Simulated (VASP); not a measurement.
Runs of VASP 6.6.1 on CoNiO2. The structure is that of space group P4/mmm (No. 123), or close to it. The cells are those of the table. 

```tsv
potentials or basis	fixed moment (μB)	cell	k mesh	cutoff (eV)	gap on the mesh (eV)	pressure (GPa)	moment (μB)
VASP PAW PBE potentials, release 64 (Ni, Co, O)	-	a = 3.014, b = 3.014, c = 4.222 Å, 4 atoms	9 × 9 × 6	520	none	-12.4	(a)
VASP PAW PBE potentials, release 64 (Ni, Co, O)	-	a = 2.953, b = 2.953, c = 4.136 Å, 4 atoms	9 × 9 × 6	520	none	(c)	3.38
VASP PAW PBE potentials, release 64 (Ni, Co, O)	-	a = 2.797, b = 2.797, c = 3.974 Å, 4 atoms	9 × 9 × 6	520	none	30.7	2.23
VASP PAW PBE potentials, release 64 (Ni_sv_GW, Co_sv, O)	3.8	a = 3.014, b = 3.014, c = 4.222 Å, 4 atoms	7 × 7 × 5	700	-	(b)	3.80
VASP PAW PBE potentials, release 64 (Ni_sv_GW, Co_sv, O)	2.2	a = 3.014, b = 3.014, c = 4.222 Å, 4 atoms	7 × 7 × 5	700	-	-15.5	2.20
```

Alike in all rows: task single point; level PBEsol; spin collinear, ferromagnetic start; smearing fermi-dirac 0.05 eV.

Problem. Fill in the values left out.

Solution. (a) 4.47; (b) -16.0; (c) -5.3.

Caveats: the PAW data sets were made with another functional, which shifts forces and pressure a little; the cell stands under tension (at least some runs); semilocal functionals often make such compounds metallic where correlation or magnetic order opens a gap, which also shifts bond lengths (at least some runs); the total moment is fixed, so each spin has its own Fermi level and the state may be an excited one (at least some runs); the cell stands under pressure (at least some runs).

A gap of «none» marks levels without a gap at the run's occupations.

The runs don't all hold the same shells in valence.

Timing: 5 timed runs behind this (PBEsol single point; inputs of 4 atoms) took 2.2 to 5.7 min of wall time each (median 5.4 min), on one MPI rank of various Intel Xeon processors. Launch command: `mpirun -np 1 vasp_std > vasp.out`. The hosts were shared with other jobs.
